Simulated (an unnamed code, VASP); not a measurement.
Li2MoN2: VASP beside the unnamed code

```
Li Mo N
1.0
    -1.70474    1.70474    4.47283
     1.70474   -1.70474    4.47283
     1.70474    1.70474   -4.47283
Li Mo N
2 1 2
Direct
  0.25000 0.75000 0.50000
  0.75000 0.25000 0.50000
  0.00000 0.00000 0.00000
  0.62600 0.62600 0.00000
  0.37400 0.37400 0.00000
```

Alike in both runs: task single point; functional PBE; k mesh 8 × 8 × 8; occupations gaussian, width 0.1 eV; collinear spin.

|  | VASP | unnamed code |
| --- | --- | --- |
| version | VASP 6.6.1 | unnamed code |
| potentials or method | VASP PAW PBE potentials, release 64 (Li_sv, Mo_sv, N) | scalar-relativistic, plane waves, PAW |
| plane-wave cutoff (eV) | 520 | 420 |
| valence electrons in the cell | 30 | 30 |

The unnamed code gave:

* gap on the k mesh at the Fermi level (eV): none
* rms of the force components (eV/Å): 0.208
* net moment per atom (μB): 0.00

Task: Which values does VASP return?

Result: gap on the k mesh at the Fermi level (eV): none; rms of the force components (eV/Å): 0.210; net moment per atom (μB): 0.00.

Atom by atom the forces differ by 0.002 eV/Å (rms over components). A gap of «none» marks a metal or a gap that the smearing closes. The unnamed code's warnings: seeded moment not kept.

Noted on VASP's run: the cutoff is under 1.25 times that of the potentials, so the pressure is a little rough.

How long it took:

|  | VASP | unnamed code |
| --- | --- | --- |
| wall time | not given | 13 s |
| run on | 1 core | 1 thread |
| processor | AMD EPYC 9R45 (Zen 5) | Arm Neoverse V2 |
| launch command | `mpirun -np 1 vasp_std > vasp.out` | `dft run input.yaml --threads 1 --pin off --max-ram 2560MiB --backend cpu --events-out ev --progress --plain --runs-dir out` |

Each time is that of a single run on a host shared with other jobs, which can slow it. A time includes anything else that the run computed. The unnamed code was a development build. These times show the scale of the cost.
